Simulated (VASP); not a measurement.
# MgO in VASP: single point with PBE+D3(BJ)

Aim: the single point of MgO with PBE+D3(BJ).

All numbers are computed with VASP 6.6.1; they aren't measurements. Logs are shortened: lines on timing, memory, paths and dates and some standing lists are left out, and cuts for length are marked.

## Step 1: The cell of the first run

The cell holds a slab with vacuum, 2 atoms: a = 3.294 Å, b = 3.294 Å, c = 17.500 Å, α = 90.00°, β = 90.00°, γ = 120.00°.

## Step 2: Single point, PBE+D3(BJ)

Contents of INCAR:

```
ALGO = Normal
DIPOL = 0.5 0.5 0.257
EDIFF = 1E-6
ENCUT = 520
GGA = PE
GGA_COMPAT = False
IDIPOL = 3
ISIF = 2
ISMEAR = 0
IVDW = 12
LASPH = True
LCHARG = False
LDIPOL = True
LREAL = False
LWAVE = False
NBANDS = 11
NELM = 120
NELMDL = -8
PREC = Accurate
SIGMA = 0.05
```

Contents of KPOINTS:

```
k-points
0
Gamma
  9 9 1
```

Contents of POSCAR:

```
MgO
1.0
    3.2942177826      0.0000000000      0.0000000000
   -1.6471088913      2.8528762853      0.0000000000
    0.0000000000      0.0000000000     17.5000000000
Mg O
1 1
Direct
    0.3333333333      0.6666666667      0.2571428571
    0.6666666667      0.3333333333      0.2571428571
```

Potentials or basis: VASP PAW PBE potentials, release 64 (Mg, O).

On the command line:

```console
cat potpaw_PBE.64/Mg/POTCAR potpaw_PBE.64/O/POTCAR > POTCAR
mpirun -np 1 vasp_std > vasp.out
```

OUTCAR:

```text
EDIFF = 1E-6
   ENCUT = 520
   GGA = PE
   ISIF = 2
   ISMEAR = 0
   IVDW = 12
   LASPH = True
   LREAL = False
   NELM = 120
   NELMDL = -8
   PREC = Accurate
 IVDW          = 12

 ion  position               nearest neighbor table
   1  0.333  0.667  0.257-   2 1.90   2 1.90   2 1.90
   2  0.667  0.333  0.257-   1 1.90   1 1.90   1 1.90

  LATTYP: Found a hexagonal cell.
 ALAT       =     3.2942177826
 C/A-ratio  =     5.3123385140

  Lattice vectors:

 A1 = (   3.2942177826,   0.0000000000,   0.0000000000)
 A2 = (  -1.6471088913,   2.8528762853,   0.0000000000)
 A3 = (   0.0000000000,   0.0000000000,  17.5000000000)

Analysis of symmetry for initial positions (statically):
=====================================================================
 Subroutine PRICEL returns:
 Original cell was already a primitive cell.

 Routine SETGRP: Setting up the symmetry group for a
 hexagonal supercell.

 Subroutine GETGRP returns: Found 12 space group operations
 (whereof  6 operations were pure point group operations)
 out of a pool of 24 trial point group operations.

The static configuration has the point symmetry C_3v.
 The point group associated with its full space group is D_3h.

Analysis of symmetry for dynamics (positions and initial velocities):
=====================================================================
 Subroutine PRICEL returns:
 Original cell was already a primitive cell.

 Routine SETGRP: Setting up the symmetry group for a
 hexagonal supercell.

 Subroutine GETGRP returns: Found 12 space group operations
 (whereof  6 operations were pure point group operations)
 out of a pool of 24 trial point group operations.

The dynamic configuration has the point symmetry C_3v.
 The point group associated with its full space group is D_3h.

 Subroutine INISYM returns: Found 12 space group operations
 (whereof  6 operations are pure point group operations),
 and found     1 'primitive' translations

----------------------------------------------------------------------------------------

                                     Primitive cell

  volume of cell :     164.4649

  direct lattice vectors                    reciprocal lattice vectors
     3.294217783  0.000000000  0.000000000     0.303562201  0.175261718  0.000000000
    -1.647108891  2.852876285  0.000000000     0.000000000  0.350523437  0.000000000
     0.000000000  0.000000000 17.500000000     0.000000000  0.000000000  0.057142857

  length of vectors
     3.294217783  3.294217783 17.500000000     0.350523437  0.350523437  0.057142857

  position of ions in fractional coordinates (direct lattice)
     0.333333333  0.666666667  0.257142857
     0.666666667  0.333333333  0.257142857

  ion indices of the primitive-cell ions
   primitive index   ion index
                 1           1
                 2           2

----------------------------------------------------------------------------------------

 KPOINTS: k-points

Automatic generation of k-mesh.
 Grid dimensions read from file:
 generate k-points for:    9    9    1

 Generating k-lattice:

  Cartesian coordinates                     Fractional coordinates (reciprocal lattice)
     0.033729133  0.019473524  0.000000000     0.111111111  0.000000000  0.000000000
     0.000000000  0.038947049  0.000000000     0.000000000  0.111111111  0.000000000
     0.000000000  0.000000000  0.057142857     0.000000000  0.000000000  1.000000000

  Length of vectors
     0.038947049  0.038947049  0.057142857

  Shift w.r.t. Gamma in fractional coordinates (k-lattice)
     0.000000000  0.000000000  0.000000000

 Subroutine IBZKPT returns following result:
 ===========================================

 Found     12 irreducible k-points:

 Following reciprocal coordinates:
            Coordinates               Weight
  0.000000  0.000000  0.000000      1.000000
  0.111111  0.000000  0.000000      6.000000
  0.222222  0.000000  0.000000      6.000000
  0.333333  0.000000  0.000000      6.000000
  0.444444  0.000000  0.000000      6.000000
  0.111111  0.111111  0.000000      6.000000
  0.222222  0.111111  0.000000     12.000000
  0.333333  0.111111  0.000000     12.000000
  0.444444  0.111111  0.000000      6.000000
  0.222222  0.222222  0.000000      6.000000
  0.333333  0.222222  0.000000     12.000000
  0.333333  0.333333  0.000000      2.000000
   k-points           NKPTS =     12   k-points in BZ     NKDIM =     12   number of bands    NBANDS=     11
   number of dos      NEDOS =    301   number of ions     NIONS =      2
   total plane-waves  NPLWV = 109760
   dimension x,y,z NGX =    28 NGY =   28 NGZ =  140
   dimension x,y,z NGXF=    56 NGYF=   56 NGZF=  280
   ions per type =               1   1
   NGX,Y,Z   is equivalent  to a cutoff of  14.13, 14.13, 13.30 a.u.
   NGXF,Y,Z  is equivalent  to a cutoff of  28.26, 28.26, 26.60 a.u.
 SYSTEM =  unknown system
   PREC   = accura    normal or accurate (medium, high low for compatibility)
   ISTART =      0    job   : 0-new  1-cont  2-samecut
   ICHARG =      2    charge: 1-file 2-atom 10-const
   ISPIN  =      1    spin polarized calculation?
   LNONCOLLINEAR =      F non collinear calculations
   LSORBIT =      F    spin-orbit coupling
   LASPH  =      T    aspherical Exc in radial PAW
   ENCUT  =  520.0 eV  38.22 Ry    6.18 a.u.   6.13  6.13 32.54*2*pi/ulx,y,z
   NELM   =    120;   NELMIN=  2; NELMDL= -8     # of ELM steps
   EDIFF  = 0.1E-05   stopping-criterion for ELM
   LREAL  =      F    real-space projection
   EDIFFG = 0.1E-04   stopping-criterion for IOM
   NSW    =      0    number of steps for IOM
   IBRION =     -1    ionic relax: 0-MD 1-quasi-New 2-CG
   NFREE  =      0    steps in history (QN), initial steepest desc. (CG)
   ISIF   =      2    stress and relaxation
   ISYM   =      2    0-nonsym 1-usesym 2-fastsym
   POTIM  = 0.5000    time-step for ionic-motion
   TEBEG  =    0.0;   TEEND  =   0.0 temperature during run
   PSTRESS=    0.0 pullay stress
   NELECT =       8.0000    total number of electrons
   NUPDOWN=      -1.0000    fix difference up-down
   EMIN   =  10.00;   EMAX   =-10.00  energy-range for DOS
   EFERMI =   0.00;   METHOD = LEGACY
   ISMEAR =     0;   SIGMA  =   0.05  broadening in eV -4-tet -1-fermi 0-gaus
   EFERMI_NEDOS =   21; number of points for ismear=-14 and -15
   IALGO  =     38    algorithm
   IMIX   =      4    mixing-type and parameters
     AMIX     =   0.40;   BMIX     =  1.00
     AMIX_MAG =   1.60;   BMIX_MAG =  1.00
  volume/ion in A,a.u.               =      82.23       554.93
  Fermi-wavevector in a.u.,A,eV,Ry     =   0.597604  1.129308  4.859061  0.357131
  Thomas-Fermi vector in A             =   1.648393
   LORBIT       =      0    0 simple, 1 ext, 2 COOP (PROOUT), +10 PAW based schemes
   GGA     = PE    functional components
   LHFCALC =     F    Hartree Fock is set to
   AEXX    =    0.0000 exact exchange contribution
   IVDW    =    12    specifies the selected vdW correction
   LEPSILON=     F    determine dielectric tensor
   LRPA    =     F    only Hartree local field effects (RPA)
 non-spin polarized calculation
 Gauss-broadening in eV      SIGMA  =   0.05
  energy-cutoff  :      520.00
  volume of cell :      164.46
 maximum number of plane-waves:      4470
 NGX is ok and might be reduce to    28
   NGX = 13   NGY = 13   NGZ = 65

 dipolmoment           0.000000      0.000000      0.000104 electrons x Angstroem

 number of electron       7.9999997 magnetization

 dipolmoment           0.000000      0.000000     -0.000002 electrons x Angstroem

 Free energy of the ion-electron system (eV)
  ---------------------------------------------------
  ext. energy  EPLUGINS =         0.00000000
  ---------------------------------------------------
  free energy    TOTEN  =       -10.98157777 eV

  energy without entropy =      -10.98157777  energy(sigma->0) =      -10.98157777

 E-fermi :  -4.3688     XC(G=0):  -2.1295

 val. band max:       -4.5995457804   @ k =   0.3333   0.3333   0.0000
 cond. band min:      -1.2145657456   @ k =   0.0000   0.0000   0.0000
 fundamental gap:      3.3849800348
 Fermi energy:        -4.3688295055

 k-point     1 :       0.0000    0.0000    0.0000
  band No.  band energies     occupation
      1     -19.9475      2.00000
      2      -5.5566      2.00000
      3      -4.9263      2.00000
      4      -4.9263      2.00000
      5      -1.2146      0.00000
      6       0.4449      0.00000
      7       0.9993      0.00000
      8       2.1400      0.00000
      9       2.1426      0.00000
     10       4.4177      0.00000
     11       4.4472      0.00000

 k-point     2 :       0.1111    0.0000    0.0000
  band No.  band energies     occupation
      1     -19.9013      2.00000
      2      -5.4677      2.00000
      3      -5.2501      2.00000
      4      -4.9540      2.00000
      5      -0.8483      0.00000
      6       0.6224      0.00000
      7       1.2401      0.00000
      8       2.3273      0.00000
      9       2.4065      0.00000
     10       4.5815      0.00000
     11       4.7051      0.00000

 k-point     3 :       0.2222    0.0000    0.0000
  band No.  band energies     occupation
      1     -19.7820      2.00000
      2      -5.9138      2.00000
      3      -5.2311      2.00000
      4      -5.0229      2.00000
      5       0.0323      0.00000
      6       1.1356      0.00000
      7       1.9465      0.00000
      8       2.8884      0.00000
      9       3.1553      0.00000
     10       5.0692      0.00000
     11       5.4161      0.00000
[... 99 lines left out ...]
 k-point    11 :       0.3333    0.2222    0.0000
  band No.  band energies     occupation
      1     -19.5087      2.00000
      2      -6.5872      2.00000
      3      -5.7376      2.00000
      4      -4.6524      2.00000
      5       3.3123      0.00000
      6       3.3503      0.00000
      7       4.7733      0.00000
      8       5.3114      0.00000
      9       5.3346      0.00000
     10       6.0062      0.00000
     11       6.3022      0.00000

 k-point    12 :       0.3333    0.3333    0.0000
  band No.  band energies     occupation
      1     -19.4842      2.00000
      2      -6.2811      2.00000
      3      -6.1900      2.00000
      4      -4.5995      2.00000
      5       4.0664      0.00000
      6       4.4243      0.00000
      7       4.5746      0.00000
      8       4.8628      0.00000
      9       5.8161      0.00000
     10       6.4997      0.00000
     11       7.0305      0.00000

------------------------ aborting loop because EDIFF is reached ----------------------------------------

 vacuum level on the upper side and lower side of the slab       (xc-potential included)        -0.119        -0.121

 Edisp (eV)   -0.16069

 E8    (eV) :    -0.0669

  FORCE on cell =-STRESS in cart. coord.  units (eV):
  Direction    XX          YY          ZZ          XY          YZ          ZX
  --------------------------------------------------------------------------------------
  -------------------------------------------------------------------------------------
  Total      -0.03342    -0.03342    -0.02284     0.00000    -0.00000     0.00000
  in kB      -0.32559    -0.32559    -0.22248     0.00000    -0.00000     0.00000
  external pressure =       -0.29 kB  Pullay stress =        0.00 kB

 VOLUME and BASIS-vectors are now :
 -----------------------------------------------------------------------------
  energy-cutoff  :      520.00
  volume of cell :      164.46
      direct lattice vectors                 reciprocal lattice vectors
     3.294217783  0.000000000  0.000000000     0.303562201  0.175261718  0.000000000
    -1.647108891  2.852876285  0.000000000     0.000000000  0.350523437  0.000000000
     0.000000000  0.000000000 17.500000000     0.000000000  0.000000000  0.057142857

 POSITION                                       TOTAL-FORCE (eV/Angst)
 -----------------------------------------------------------------------------------
     -0.00000      1.90192      4.50000         0.000000      0.000000      0.000000
      1.64711      0.95096      4.50000        -0.000000      0.000000     -0.000000
 -----------------------------------------------------------------------------------
    total drift:                               -0.000000      0.000000     -0.000014

  FREE ENERGIE OF THE ION-ELECTRON SYSTEM (eV)
  ---------------------------------------------------
  free  energy   TOTEN  =       -11.1422723396 eV

  energy  without entropy=      -11.1422723396  energy(sigma->0) =      -11.14227234

 vacuum level on the upper side and lower side of the slab         0.881         0.882
```

Run time: 95 s. Hardware: 1 thread of Intel Xeon 8259CL, shared host; peak memory 0.31 GiB.

What came out:

```
Free energy                : -11.1423 eV
Band gap on the k mesh     : 3.38 eV (least direct gap 3.71 eV)
Dispersion energy per atom : -0.080 eV
```
